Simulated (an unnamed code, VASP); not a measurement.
One calculation of HPt12, two programs

File INCAR:

```
SYSTEM = HPt12
  PREC = Accurate
  ENCUT = 520
  EDIFF = 1E-7
  ISMEAR = 0
  SIGMA = 0.1
  LREAL = .FALSE.
  LASPH = .TRUE.
  NELM = 150
  ALGO = Normal
  ISIF = 2
  LWAVE = .FALSE.
  LCHARG = .FALSE.
  ISPIN = 2
  MAGMOM = 0 0 0 0 0 0 0 0 0 0 0 0 1
  LORBIT = 11
  LMAXMIX = 4
  LDIPOL = .TRUE.
  IDIPOL = 3
  DIPOL = 0.5 0.5 0.298
  GGA = PE
  NBANDS = 76
  KPAR = 4
```

The input KPOINTS:

```
Automatic mesh
0
G
  5 5 1
  0 0 0
```

The input POSCAR:

```
HPt12
1.0
    5.6145835605      0.0000000000      0.0000000000
    0.0000000000      5.6145835605      0.0000000000
    0.0000000000      0.0000000000     20.8516597862
Pt H
12 1
Direct
    0.2500000000      0.2500000000      0.1918312519
    0.2500000000      0.7500000000      0.1918312519
    0.7500000000      0.2500000000      0.1918312519
    0.7500000000      0.7500000000      0.1918312519
    0.0000000000      0.0000000000      0.2842219789
    0.0000000000      0.5000000000      0.2842219789
    0.5000000000      0.0000000000      0.2842219789
    0.5000000000      0.5000000000      0.2842219789
    0.2500000000      0.2500000000      0.3765484315
    0.2500000000      0.7500000000      0.3765484315
    0.7500000000      0.2500000000      0.3765484315
    0.7500000000      0.7500000000      0.3765484315
    0.5000000000      0.5000000000      0.4643112292
```

Input for the unnamed code:

```yaml
crystal:
  lattice:
    - [5.6145835605, 0.0, 0.0]
    - [0.0, 5.6145835605, 0.0]
    - [0.0, 0.0, 20.8516597862]
  atoms:
    - { symbol: Pt, position: [0.25, 0.25, 0.1918312519] }
    - { symbol: Pt, position: [0.25, 0.75, 0.1918312519] }
    - { symbol: Pt, position: [0.75, 0.25, 0.1918312519] }
    - { symbol: Pt, position: [0.75, 0.75, 0.1918312519] }
    - { symbol: Pt, position: [0.0, 0.0, 0.2842219789] }
    - { symbol: Pt, position: [0.0, 0.5, 0.2842219789] }
    - { symbol: Pt, position: [0.5, 0.0, 0.2842219789] }
    - { symbol: Pt, position: [0.5, 0.5, 0.2842219789] }
    - { symbol: Pt, position: [0.25, 0.25, 0.3765484315] }
    - { symbol: Pt, position: [0.25, 0.75, 0.3765484315] }
    - { symbol: Pt, position: [0.75, 0.25, 0.3765484315] }
    - { symbol: Pt, position: [0.75, 0.75, 0.3765484315] }
    - { symbol: H, position: [0.5, 0.5, 0.4643112292], spin: 1.0 }
basis:
  ecutwfc: 420
kpoints:
  mp_grid: { grid: [5, 5, 1] }
hamiltonian:
  xc: pbe
scf:
  occupations: { method: gaussian, width: 0.1 }
output:
  forces: true
  eigenvalues: true
  populations: true
magnetization:
  spin_polarized: true
efield:
  axis: 3
  dipole_correction: true
  ramp_width: 0.04
```

Alike in both runs: task single point; functional PBE; k mesh 5 × 5 × 1; occupations gaussian, width 0.1 eV; collinear spin.

|  | VASP | unnamed code |
| --- | --- | --- |
| version | VASP 6.6.1 | unnamed code |
| potentials or method | VASP PAW PBE potentials, release 64 (Pt, H) | scalar-relativistic, plane waves, PAW |
| plane-wave cutoff (eV) | 520 | 420 |
| valence electrons in the cell | 121 | 217 |

The unnamed code gave:

```
gap on the k mesh at the Fermi level (eV) : none
rms of the force components (eV/Å)        : 0.340
net moment per atom (μB)                  : 0.00
```

Q: Which values does VASP return?

A: gap on the k mesh at the Fermi level (eV): none; rms of the force components (eV/Å): 0.337; net moment per atom (μB): 0.00.

Atom by atom the forces differ by 0.009 eV/Å (rms over components). A gap of «none» marks a metal or a gap that the smearing closes. VASP's potentials hold 121 valence electrons a cell and the unnamed code's 217, so a difference there can come from the potentials and not from the codes. The unnamed code's warnings: seeded moment not kept.

Neither program's run includes spin-orbit coupling.

Cost of the runs:

- unnamed code: 72 s of wall time on 4 threads of an Arm Neoverse V2, started by `dft run input.yaml --threads 4 --pin off --max-ram 12288MiB --backend cpu --events-out ev --progress --plain --runs-dir out`.

Each time is that of a single run on a shared host, so it is rough. A run may also have computed things that aren't shown. The unnamed code was a development build. These times show the scale of the cost.
